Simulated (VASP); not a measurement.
Input of a VASP 6.6.1 run:

Contents of INCAR:

```
SYSTEM = Ag
ALGO = Normal
EDIFF = 1E-6
ENCUT = 500
GGA = PE
GGA_COMPAT = .False.
ISIF = 2
ISMEAR = 0
IVDW = 12
LASPH = .True.
LCHARG = .False.
LREAL = .False.
LWAVE = .False.
NBANDS = 12
NELM = 120
PREC = Accurate
SIGMA = 0.1
```

The input KPOINTS:

```
k-points
0
Gamma
  18 18 18
  0 0 0
```

Contents of POSCAR:

```
Ag
1.0
   -1.6212080923      1.6212080923      1.6212080923
    1.6212080923     -1.6212080923      1.6212080923
    1.6212080923      1.6212080923     -1.6212080923
Ag
1
Direct
    0.0000000000      0.0000000000      0.0000000000
```

Potentials or basis: VASP PAW PBE potentials, release 64 (Ag).

Command:

```bash
$ cat potpaw_PBE.64/Ag/POTCAR > POTCAR
$ mpirun -np 1 vasp_std > vasp.out
```

**Question.** Estimate the dispersion energy per atom.

**Answer.** -0.588 eV.

**Question.** Predict the pressure.

**Answer.** -0.2 GPa.

**Question.** What does it give for the band gap on the k mesh?

**Answer.** Zero (an odd number of electrons rules out a gap without spin polarisation).

Cost: the PBE+D3(BJ) single point behind this took 38 s of wall time on one MPI rank of Intel Xeon (Emerald Rapids). The host was shared with other jobs, which can slow a run.
